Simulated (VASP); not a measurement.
A run of VASP 6.6.1 is set up as follows.

The input INCAR:

```
PREC = Accurate
ENCUT = 520
EDIFF = 1E-6
ISMEAR = -1
SIGMA = 0.05
LREAL = Auto
LASPH = T
NELM = 150
ALGO = Normal
ISIF = 2
LWAVE = F
LCHARG = F
ISPIN = 2
MAGMOM = 0 0 0 0 0 0 0 0 0 0 0 0 0 0 0 0 0 0 0 0 0 0 0 0 0 0 0 0 0 0 0 0 0 0 0 0 0 0 0.5 0 0.5 0 0 0 0 0 0 0 0 0.5 0 0 0 0 0 0 0 0 0 0.5 0 0 0
LORBIT = 11
GGA = PS
IBRION = 2
NSW = 100
EDIFFG = -0.03
NELECT = 254.0
LUSENCCL = F
```

File KPOINTS:

```
Automatic mesh
0
Gamma
  1 1 1
```

File POSCAR:

```
Si31C32
1.0
    8.7137060000      0.0000000000      0.0000000000
    0.0000000000      8.7137060000      0.0000000000
    0.0000000000      0.0000000000      8.7137060000
Si C
31 32
Direct
    0.9983030000      0.0029520000      0.0015420000
    0.0004390000      0.9984370000      0.5052010000
    0.9976880000      0.5010110000      0.9991740000
    0.0034050000      0.5006910000      0.5004920000
    0.5037010000      0.0015150000      0.0046240000
    0.4996250000      0.9968120000      0.4978600000
    0.5022470000      0.4964160000      0.9975030000
    0.2507360000      0.2515880000      0.0000250000
    0.2475240000      0.2483980000      0.5021600000
    0.2524140000      0.7492720000      0.0009400000
    0.2488570000      0.7515460000      0.4964040000
    0.7525800000      0.2500420000      0.9978960000
    0.7519460000      0.2504970000      0.4979540000
    0.7496090000      0.7495460000      0.9964600000
    0.7540190000      0.7508940000      0.4992960000
    0.2505520000      0.9952040000      0.2565870000
    0.2498420000      0.0009340000      0.7466590000
    0.2517260000      0.5020910000      0.2470900000
    0.2478980000      0.4973200000      0.7473560000
    0.7498540000      0.9985110000      0.2547350000
    0.7483770000      0.0033680000      0.7481070000
    0.7500790000      0.4990470000      0.2521410000
    0.7489120000      0.5038460000      0.7537840000
    0.0027110000      0.2534990000      0.2514630000
    0.0011280000      0.2519640000      0.7500890000
    0.9971590000      0.7509350000      0.2544470000
    0.0000160000      0.7489280000      0.7472310000
    0.4984930000      0.2515330000      0.2455480000
    0.4983920000      0.2521020000      0.7504430000
    0.4997560000      0.7475260000      0.2471520000
    0.5022820000      0.7485470000      0.7473180000
    0.1246830000      0.1231600000      0.1235360000
    0.1252330000      0.1262910000      0.6256310000
    0.1238530000      0.6249530000      0.1259760000
    0.1239370000      0.6238930000      0.6279330000
    0.6246960000      0.1288810000      0.1237960000
    0.6255140000      0.1233700000      0.6274610000
    0.6276190000      0.6257240000      0.1300820000
    0.6234850000      0.6218790000      0.6229760000
    0.3762470000      0.3783990000      0.1241340000
    0.3739830000      0.3726340000      0.6222470000
    0.3772530000      0.8718860000      0.1274560000
    0.3748570000      0.8738480000      0.6244670000
    0.8724520000      0.3723470000      0.1263260000
    0.8755620000      0.3743560000      0.6256360000
    0.8722200000      0.8755720000      0.1274750000
    0.8755880000      0.8723690000      0.6245630000
    0.3713160000      0.1218760000      0.3778040000
    0.3714140000      0.1254640000      0.8783540000
    0.3739690000      0.6226020000      0.3791300000
    0.3789230000      0.6270980000      0.8762380000
    0.8761610000      0.1252640000      0.3769750000
    0.8743340000      0.1215770000      0.8761020000
    0.8775140000      0.6250360000      0.3741700000
    0.8748790000      0.6278390000      0.8785710000
    0.1260830000      0.3739650000      0.3751000000
    0.1276040000      0.3749530000      0.8724000000
    0.1268810000      0.8768730000      0.3759770000
    0.1238850000      0.8749970000      0.8756090000
    0.6238610000      0.3758490000      0.3747890000
    0.6239110000      0.3761320000      0.8803830000
    0.6313690000      0.8714830000      0.3728380000
    0.6237890000      0.8743220000      0.8735460000
```

Potentials or basis: VASP PAW PBE potentials, release 64 (Si, C).

Command:

```sh
$ cat potpaw_PBE.64/Si/POTCAR potpaw_PBE.64/C/POTCAR > POTCAR
$ mpirun -np 1 vasp_gam > vasp.out
```

**Question.** What does it give for the site moments?

**Answer.** Si +0.00, +0.01, -0.00 (each value once); C +0.00, +0.03, +0.30 (each value once) μB.

**Question.** Predict the net moment.

**Answer.** 3.44 μB per cell.

Step by step:
| step | energy change (eV) | largest force (eV/Å) | pressure (GPa) |
| --- | --- | --- | --- |
| 1 | 0.0000 | 2.2731 | 5.46 |
| 2 | -1.1021 | 1.5520 | 6.13 |
| 3 | -1.4484 | 1.0320 | 5.60 |
| 4 | -1.6606 | 0.5425 | 5.96 |
| 5 | -1.6613 | 0.5604 | 5.99 |
| 6 | -1.7593 | 0.2837 | 6.30 |
| 7 | -1.7594 | 0.2714 | 6.29 |
| 8 | -1.7924 | 0.1634 | 6.43 |
| 9 | -1.7926 | 0.1699 | 6.44 |
| 10 | -1.8022 | 0.0820 | 6.51 |
| 11 | -1.8023 | 0.0714 | 6.50 |
| 12 | -1.8039 | 0.0318 | 6.53 |
| 13 | -1.8039 | 0.0250 | 6.52 |

Caveat: the k points lie up to 0.72 Å⁻¹ apart; the cell carries a net charge on a neutralising background, which shifts energy and pressure; the cell is charged against a uniform background, so pressure and absolute levels hang on convention; a moment this small can come from the mesh or the smearing; the PAW data sets were made with another functional, which shifts forces and pressure a little.

Cost: the PBEsol relaxation behind this (63 atoms in its input) took 17 min of wall time on one NVIDIA H100 GPU, with one MPI rank of Intel Xeon Platinum 8481C (Sapphire Rapids). The host and GPU were shared with other jobs.
